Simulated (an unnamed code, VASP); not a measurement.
RbCl in VASP and in the unnamed code

```
Rb Cl
1.0
     0.00000    3.28488    3.28488
     3.28488    0.00000    3.28488
     3.28488    3.28488    0.00000
Rb Cl
1 1
Direct
  0.00000 0.00000 0.00000
  0.50000 0.50000 0.50000
```

Change from the starting cell: volume scaled by 1.01, crystal datasets.

Alike in both runs: task electric field gradients; functional PBEsol; k mesh 7 × 7 × 7; occupations fermi-dirac, width 0.02 eV; no spin polarisation.

```csv
,VASP,unnamed code
version,VASP 6.6.1,unnamed code
potentials or method,"VASP PAW PBE potentials, release 64 (Rb_sv, Cl), cutoff 400 eV","all-electron PAW with datasets made for the crystal, scalar-relativistic"
```

```csv
,VASP,unnamed code,unnamed code less VASP
gap on the k mesh at the Fermi level (eV),4.86,4.86,+0.004
pressure (GPa),-0.2,-0.2,-0.02
```

VASP's potentials were made for PBE, not for PBEsol. The unnamed code ran all-electron here, and VASP with PAW potentials.

Run times:

- unnamed code: 2.6 s of wall time on 1 thread of an Arm Neoverse V2, started by `dft run input.yaml --threads 1 --pin off --max-ram 3072MiB --backend cpu --events-out ev --progress --plain --runs-dir out`.

Each run was timed once on a shared host, so it is rough. A run may also have computed things that aren't shown. The unnamed code was a development build. These times show the scale of the cost.
